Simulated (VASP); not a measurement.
## Pt: single point with PBE

The system is Pt.

```
Pt
1.0
    -0.09925    1.87579    1.87579
     1.87579   -0.09925    1.87579
     1.87579    1.87579   -0.09925
Pt
1
Direct
  0.00000 0.00000 0.00000
```

```
Program                : VASP 6.6.1
Task                   : single point
Functional             : PBE
Potentials or basis    : VASP PAW PBE potentials, release 64 (Pt)
Cutoff                 : 520 eV
k mesh                 : 20 × 20 × 20
Occupations            : gaussian, width 0.15 eV
Spin                   : no spin polarisation
Dipole correction      : no
Further INCAR settings : ALGO = Fast; EDIFF = 1e-06; NBANDS = 11
```

| Property | Result |
| --- | --- |
| Pressure | 31.5 GPa |
| Band gap on the k mesh | zero (bands 5 and 6 overlap by 2.94 eV) |

Stress tensor (GPa, compression positive):
```
31.48  6.27  6.27
 6.27 31.48  6.27
 6.27  6.27 31.48
```

Levels at points of the mesh, in eV from the Fermi level:
| k point | band 3 | band 4 | band 5 | band 6 | band 7 | band 8 |
| --- | --- | --- | --- | --- | --- | --- |
| (0.00, 0.00, 0.00) | -4.60 | -3.42 | -1.66 | -1.66 | 14.40 | 18.98 |
| (0.50, 0.00, 0.00) | -3.50 | -0.92 | -0.34 | 0.23 | 6.03 | 14.29 |
| (0.50, 0.50, 0.00) | -0.11 | 0.46 | 0.77 | 1.72 | 9.63 | 10.62 |
| (0.50, 0.50, 0.50) | -4.39 | 0.10 | 0.32 | 0.32 | 7.54 | 13.46 |

Run time: 98 s on 1 thread of Intel(R) Xeon(R) Platinum 8259CL CPU @ 2.50GHz (Skylake/Cascade Lake), on a shared host, peak memory 0.23 GiB.

Caveat: the cell stands under pressure; spin-orbit coupling is left out, which moves the levels of the heavy elements.
